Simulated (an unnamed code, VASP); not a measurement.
MgO: VASP beside the unnamed code

```
Mg O
1.0
     0.00000    2.08742    2.10850
     2.08742    0.00000    2.10850
     2.08742    2.08742    0.00000
Mg O
1 1
Direct
  0.00000 0.00000 0.00000
  0.50000 0.50000 0.50000
```

Alike in both runs: task single point; functional PBE; k mesh 8 × 8 × 8; occupations gaussian, width 0.02 eV; no spin polarisation.

```csv
,VASP,unnamed code
version,VASP 6.6.1,unnamed code
potentials or method,"VASP PAW PBE potentials, release 64 (Mg_sv, O), cutoff 840 eV","plane waves, PAW"
valence electrons in the cell,16,16
```

The unnamed code gave:

| Property | Result |
| --- | --- |
| pressure (GPa) | 7.6 |
| traceless stress, the component that is largest in VASP (GPa) | -1.52 |

Problem. What did VASP give for the same quantities?

Solution. Pressure (GPa): 7.7; traceless stress, the component that is largest in VASP (GPa): -1.56.
